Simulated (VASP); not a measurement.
# HfO2 (Fm-3m) in VASP: single point with r2SCAN+rVV10

Aim: the single point of HfO2 with r2SCAN+rVV10.

All numbers are computed with VASP 6.6.1; they aren't measurements. Logs are shortened: lines on timing, memory, paths and dates and some standing lists are left out, and cuts for length are marked.

## Step 1: The cell of the first run

Symmetry: Fm-3m, No. 225, cubic system. The conventional cell has a = 5.115 Å, b = 5.115 Å, c = 5.115 Å, α = 90.00°, β = 90.00°, γ = 90.00°. Hf (site symmetry m-3m) has 8 O at 2.21 Å within 2.9 Å. Within 2.9 Å of O (site symmetry -43m) lie 4 Hf at 2.21 Å and 6 O at 2.56 Å.

## Step 2: Single point, r2SCAN+rVV10

Contents of POSCAR:

```
HfO2
1.0
    0.0000000000      2.5575000000      2.5575000000
    2.5575000000      0.0000000000      2.5575000000
    2.5575000000      2.5575000000      0.0000000000
Hf O
1 2
Direct
    0.0000000000      0.0000000000      0.0000000000
    0.2500000000      0.2500000000      0.2500000000
    0.7500000000      0.7500000000      0.7500000000
```

Contents of INCAR.step1:

```
PREC = Accurate
ENCUT = 660
ISMEAR = 0
SIGMA = 0.1
LREAL = False
LASPH = True
NELM = 120
NBANDS = 18
GGA = PE
ALGO = Normal
EDIFF = 1E-5
LWAVE = True
LCHARG = False
GGA_COMPAT = False
```

Contents of INCAR.step2:

```
PREC = Accurate
ENCUT = 660
EDIFF = 1E-6
ISMEAR = 0
SIGMA = 0.1
LREAL = False
LASPH = True
NELM = 120
ALGO = Normal
ISIF = 2
LWAVE = False
LCHARG = False
METAGGA = R2SCAN
LMIXTAU = True
LUSE_VDW = True
IVDW_NL = 2
BPARAM = 11.95
CPARAM = 0.0093
NBANDS = 18
ISTART = 1
GGA_COMPAT = False
```

Contents of KPOINTS:

```
Automatic mesh
0
Gamma
  6 6 6
```

Potentials or basis: VASP PAW PBE potentials, release 64 (Hf_pv, O).

Launch:

```
cat potpaw_PBE.64/Hf_pv/POTCAR potpaw_PBE.64/O/POTCAR > POTCAR
cp INCAR.step1 INCAR
mpirun -np 1 vasp_std > vasp.out
cp INCAR.step2 INCAR
mpirun -np 1 vasp_std > vasp.out
```

OUTCAR:

```text
PREC = Accurate
   ENCUT = 660
   EDIFF = 1E-6
   ISMEAR = 0
   LREAL = False
   LASPH = True
   NELM = 120
   ISIF = 2
   METAGGA = R2SCAN
   IVDW_NL = 2
   BPARAM = 11.95
   ISTART = 1

 ion  position               nearest neighbor table
   1  0.000  0.000  0.000-   3 2.21   3 2.21   3 2.21   2 2.21   3 2.21   2 2.21   2 2.21   2 2.21

   2  0.250  0.250  0.250-   1 2.21   1 2.21   1 2.21   1 2.21
   3  0.750  0.750  0.750-   1 2.21   1 2.21   1 2.21   1 2.21

  LATTYP: Found a face centered cubic cell.
 ALAT       =     5.1150000000

  Lattice vectors:

 A1 = (   0.0000000000,   2.5575000000,   2.5575000000)
 A2 = (   2.5575000000,   0.0000000000,   2.5575000000)
 A3 = (   2.5575000000,   2.5575000000,   0.0000000000)

Analysis of symmetry for initial positions (statically):
=====================================================================
 Subroutine PRICEL returns:
 Original cell was already a primitive cell.

 Routine SETGRP: Setting up the symmetry group for a
 face centered cubic supercell.

 Subroutine GETGRP returns: Found 48 space group operations
 (whereof 48 operations were pure point group operations)
 out of a pool of 48 trial point group operations.

The static configuration has the point symmetry O_h .

Analysis of symmetry for dynamics (positions and initial velocities):
=====================================================================
 Subroutine PRICEL returns:
 Original cell was already a primitive cell.

 Routine SETGRP: Setting up the symmetry group for a
 face centered cubic supercell.

 Subroutine GETGRP returns: Found 48 space group operations
 (whereof 48 operations were pure point group operations)
 out of a pool of 48 trial point group operations.

The dynamic configuration has the point symmetry O_h .

 Subroutine INISYM returns: Found 48 space group operations
 (whereof 48 operations are pure point group operations),
 and found     1 'primitive' translations

----------------------------------------------------------------------------------------

                                     Primitive cell

  volume of cell :      33.4562

  direct lattice vectors                    reciprocal lattice vectors
     0.000000000  2.557500000  2.557500000    -0.195503421  0.195503421  0.195503421
     2.557500000  0.000000000  2.557500000     0.195503421 -0.195503421  0.195503421
     2.557500000  2.557500000  0.000000000     0.195503421  0.195503421 -0.195503421

  length of vectors
     3.616851186  3.616851186  3.616851186     0.338621859  0.338621859  0.338621859

  position of ions in fractional coordinates (direct lattice)
     0.000000000  0.000000000  0.000000000
     0.250000000  0.250000000  0.250000000
     0.750000000  0.750000000  0.750000000

  ion indices of the primitive-cell ions
   primitive index   ion index
                 1           1
                 2           2
                 3           3

----------------------------------------------------------------------------------------

 KPOINTS: Automatic mesh

Automatic generation of k-mesh.
 Grid dimensions read from file:
 generate k-points for:    6    6    6

 Generating k-lattice:

  Cartesian coordinates                     Fractional coordinates (reciprocal lattice)
    -0.032583904  0.032583904  0.032583904     0.166666667  0.000000000  0.000000000
     0.032583904 -0.032583904  0.032583904     0.000000000  0.166666667  0.000000000
     0.032583904  0.032583904 -0.032583904     0.000000000  0.000000000  0.166666667

  Length of vectors
     0.056436976  0.056436976  0.056436976

  Shift w.r.t. Gamma in fractional coordinates (k-lattice)
     0.000000000  0.000000000  0.000000000

 Subroutine IBZKPT returns following result:
 ===========================================

 Found     16 irreducible k-points:

 Following reciprocal coordinates:
            Coordinates               Weight
  0.000000  0.000000  0.000000      1.000000
  0.166667  0.000000  0.000000      8.000000
  0.333333  0.000000  0.000000      8.000000
  0.500000  0.000000  0.000000      4.000000
  0.166667  0.166667  0.000000      6.000000
  0.333333  0.166667  0.000000     24.000000
[... 8 lines left out ...]
 -0.333333  0.333333  0.166667     24.000000
 -0.333333  0.500000  0.166667     12.000000
   k-points           NKPTS =     16   k-points in BZ     NKDIM =     16   number of bands    NBANDS=     18
   number of dos      NEDOS =    301   number of ions     NIONS =      3
   total plane-waves  NPLWV =  27000
   dimension x,y,z NGX =    30 NGY =   30 NGZ =   30
   dimension x,y,z NGXF=    60 NGYF=   60 NGZF=   60
   ions per type =               1   2
   NGX,Y,Z   is equivalent  to a cutoff of  13.79, 13.79, 13.79 a.u.
   NGXF,Y,Z  is equivalent  to a cutoff of  27.58, 27.58, 27.58 a.u.
 SYSTEM =  unknown system
   PREC   = accura    normal or accurate (medium, high low for compatibility)
   ISTART =      1    job   : 0-new  1-cont  2-samecut
   ICHARG =      0    charge: 1-file 2-atom 10-const
   ISPIN  =      1    spin polarized calculation?
   LNONCOLLINEAR =      F non collinear calculations
   LSORBIT =      F    spin-orbit coupling
   LASPH  =      T    aspherical Exc in radial PAW
   ENCUT  =  660.0 eV  48.51 Ry    6.96 a.u.   7.58  7.58  7.58*2*pi/ulx,y,z
   NELM   =    120;   NELMIN=  2; NELMDL=  0     # of ELM steps
   EDIFF  = 0.1E-05   stopping-criterion for ELM
   LREAL  =      F    real-space projection
   EDIFFG = 0.1E-04   stopping-criterion for IOM
   NSW    =      0    number of steps for IOM
   IBRION =     -1    ionic relax: 0-MD 1-quasi-New 2-CG
   NFREE  =      0    steps in history (QN), initial steepest desc. (CG)
   ISIF   =      2    stress and relaxation
   ISYM   =      2    0-nonsym 1-usesym 2-fastsym
   POTIM  = 0.5000    time-step for ionic-motion
   TEBEG  =    0.0;   TEEND  =   0.0 temperature during run
   PSTRESS=    0.0 pullay stress
   NELECT =      22.0000    total number of electrons
   NUPDOWN=      -1.0000    fix difference up-down
   EMIN   =  10.00;   EMAX   =-10.00  energy-range for DOS
   EFERMI =   0.00;   METHOD = LEGACY
   ISMEAR =     0;   SIGMA  =   0.10  broadening in eV -4-tet -1-fermi 0-gaus
   EFERMI_NEDOS =   21; number of points for ismear=-14 and -15
   IALGO  =     38    algorithm
   IMIX   =      4    mixing-type and parameters
     AMIX     =   0.40;   BMIX     =  1.00
     AMIX_MAG =   1.60;   BMIX_MAG =  1.00
  volume/ion in A,a.u.               =      11.15        75.26
  Fermi-wavevector in a.u.,A,eV,Ry     =   1.423607  2.690227 27.574337  2.026657
  Thomas-Fermi vector in A             =   2.544186
   LORBIT       =      0    0 simple, 1 ext, 2 COOP (PROOUT), +10 PAW based schemes
   METAGGA = R2SCAN    functional components
   LHFCALC =     F    Hartree Fock is set to
   AEXX    =    0.0000 exact exchange contribution
   IVDW_NL    =     2    kernel type
   BPARAM     =11.9500
   IVDW    =     0    specifies the selected vdW correction
   LEPSILON=     F    determine dielectric tensor
   LRPA    =     F    only Hartree local field effects (RPA)
 non-spin polarized calculation
 Gauss-broadening in eV      SIGMA  =   0.10
  energy-cutoff  :      660.00
  volume of cell :       33.46
 maximum number of plane-waves:      1308
   NGX = 15   NGY = 15   NGZ = 15

 number of electron      21.9999993 magnetization

 Free energy of the ion-electron system (eV)
  ---------------------------------------------------
  ext. energy  EPLUGINS =         0.00000000
  ---------------------------------------------------
  free energy    TOTEN  =       -68.01288449 eV

  energy without entropy =      -68.01288449  energy(sigma->0) =      -68.01288449

 E-fermi :   4.1359     XC(G=0): -12.4820

 val. band max:        3.6733983373   @ k =   0.5000   0.5000   0.0000
 cond. band min:       7.8548814982   @ k =   0.5000   0.5000   0.0000
 fundamental gap:      4.1814831609
 Fermi energy:         4.1359004176

 k-point     1 :       0.0000    0.0000    0.0000
  band No.  band energies     occupation
      1     -27.0906      2.00000
      2     -27.0906      2.00000
      3     -27.0906      2.00000
      4     -15.8944      2.00000
      5     -13.0158      2.00000
      6      -1.6088      2.00000
[... 10 lines left out ...]
     17      14.3396      0.00000
     18      16.1902      0.00000

 k-point     2 :       0.1667    0.0000    0.0000
  band No.  band energies     occupation
      1     -27.1935      2.00000
      2     -27.1017      2.00000
      3     -27.1017      2.00000
      4     -15.5623      2.00000
      5     -13.2754      2.00000
      6      -1.3546      2.00000
[... 10 lines left out ...]
     17      13.9201      0.00000
     18      16.1870      0.00000

 k-point     3 :       0.3333    0.0000    0.0000
  band No.  band energies     occupation
      1     -27.3887      2.00000
      2     -27.1236      2.00000
      3     -27.1236      2.00000
      4     -14.9337      2.00000
      5     -13.6631      2.00000
      6      -0.8244      2.00000
[... 10 lines left out ...]
     17      13.5811      0.00000
     18      16.1438      0.00000

 k-point     4 :       0.5000    0.0000    0.0000
  band No.  band energies     occupation
      1     -27.4816      2.00000
      2     -27.1345      2.00000
      3     -27.1345      2.00000
      4     -14.7096      2.00000
      5     -13.7205      2.00000
      6      -0.5619      2.00000
[... 10 lines left out ...]
     17      13.3306      0.00000
     18      16.1652      0.00000

 k-point     5 :       0.1667    0.1667    0.0000
  band No.  band energies     occupation
      1     -27.2027      2.00000
      2     -27.1177      2.00000
      3     -27.1177      2.00000
      4     -15.4411      2.00000
      5     -13.3641      2.00000
      6      -1.3258      2.00000
[... 10 lines left out ...]
     17      13.7451      0.00000
     18      16.1849      0.00000

 k-point     6 :       0.3333    0.1667    0.0000
  band No.  band energies     occupation
      1     -27.3439      2.00000
      2     -27.1521      2.00000
      3     -27.1422      2.00000
      4     -14.8695      2.00000
      5     -13.7212      2.00000
      6      -0.9400      2.00000
[... 10 lines left out ...]
     17      13.7735      0.00000
     18      16.1812      0.00000

 k-point     7 :       0.5000    0.1667    0.0000
  band No.  band energies     occupation
      1     -27.4438      2.00000
      2     -27.1990      2.00000
      3     -27.1506      2.00000
      4     -14.5147      2.00000
      5     -13.8381      2.00000
      6      -1.0250      2.00000
[... 10 lines left out ...]
     17      14.4417      0.00000
     18      16.1729      0.00000

 k-point     8 :      -0.3333    0.1667    0.0000
  band No.  band energies     occupation
      1     -27.4113      2.00000
      2     -27.2095      2.00000
      3     -27.1347      2.00000
      4     -14.5879      2.00000
      5     -13.8297      2.00000
      6      -1.1264      2.00000
[... 10 lines left out ...]
     17      14.5379      0.00000
     18      16.1714      0.00000
[... 61 lines left out ...]
     17      15.7763      0.00000
     18      16.1880      0.00000

 k-point    12 :      -0.3333    0.3333    0.0000
  band No.  band energies     occupation
      1     -27.3692      2.00000
      2     -27.3404      2.00000
      3     -27.1641      2.00000
      4     -14.2254      2.00000
      5     -13.9706      2.00000
      6      -1.6958      2.00000
[... 10 lines left out ...]
     17      15.9403      0.00000
     18      16.1797      0.00000

 k-point    13 :       0.5000    0.5000    0.0000
  band No.  band energies     occupation
      1     -27.5088      2.00000
      2     -27.1984      2.00000
      3     -27.1984      2.00000
      4     -14.2250      2.00000
      5     -13.8951      2.00000
      6      -2.7077      2.00000
[... 10 lines left out ...]
     17      16.1822      0.00000
     18      17.3415      0.00000

 k-point    14 :       0.5000    0.3333    0.1667
  band No.  band energies     occupation
      1     -27.3971      2.00000
      2     -27.2384      2.00000
      3     -27.1600      2.00000
      4     -14.3811      2.00000
      5     -13.9645      2.00000
      6      -1.2519      2.00000
[... 10 lines left out ...]
     17      14.9451      0.00000
     18      16.1827      0.00000

 k-point    15 :      -0.3333    0.3333    0.1667
  band No.  band energies     occupation
      1     -27.3958      2.00000
      2     -27.3023      2.00000
      3     -27.1757      2.00000
      4     -14.2226      2.00000
      5     -13.9736      2.00000
      6      -1.2638      2.00000
[... 10 lines left out ...]
     17      15.7721      0.00000
     18      16.1789      0.00000

 k-point    16 :      -0.3333    0.5000    0.1667
  band No.  band energies     occupation
      1     -27.4333      2.00000
      2     -27.2782      2.00000
      3     -27.1996      2.00000
      4     -14.1393      2.00000
      5     -13.9744      2.00000
      6      -2.1253      2.00000
[... 10 lines left out ...]
     17      16.1813      0.00000
     18      16.9920      0.00000

------------------------ aborting loop because EDIFF is reached ----------------------------------------

  FORCE on cell =-STRESS in cart. coord.  units (eV):
  Direction    XX          YY          ZZ          XY          YZ          ZX
  --------------------------------------------------------------------------------------
  -------------------------------------------------------------------------------------
  Total       -2.8750495     -2.8750495     -2.8750495      0.0000000      0.0000000      0.0000000
  in kB     -137.6825787   -137.6825787   -137.6825787      0.0000000      0.0000000      0.0000000
  external PRESSURE =    -137.6825787 kB  Pullay stress =       0.0000000 kB

 VOLUME and BASIS-vectors are now :
 -----------------------------------------------------------------------------
  energy-cutoff  :      660.00
  volume of cell :       33.46
      direct lattice vectors                 reciprocal lattice vectors
     0.000000000  2.557500000  2.557500000    -0.195503421  0.195503421  0.195503421
     2.557500000  0.000000000  2.557500000     0.195503421 -0.195503421  0.195503421
     2.557500000  2.557500000  0.000000000     0.195503421  0.195503421 -0.195503421

 POSITION                                       TOTAL-FORCE (eV/Angst)
 -----------------------------------------------------------------------------------
      0.00000      0.00000      0.00000         0.000000     -0.000000      0.000000
      1.27875      1.27875      1.27875         0.000000      0.000000      0.000000
      3.83625      3.83625      3.83625        -0.000000     -0.000000     -0.000000
 -----------------------------------------------------------------------------------
    total drift:                                0.000000     -0.000000      0.000000

  FREE ENERGIE OF THE ION-ELECTRON SYSTEM (eV)
  ---------------------------------------------------
  free  energy   TOTEN  =       -68.0128844909 eV

  energy  without entropy=      -68.0128844909  energy(sigma->0) =      -68.01288449
```

Wall time 3.4 min (1 thread of Intel Xeon 8481C, shared host); peak memory 0.28 GiB.

Results:

- Free energy: -68.0129 eV
- Pressure: -13.8 GPa
- Band gap on the k mesh: 4.18 eV

Caveat: the cell stands under tension; the PAW data sets were made with another functional, which shifts forces and pressure a little; spin-orbit coupling is left out, which moves the levels of the heavy elements. A k mesh can miss the band edges.
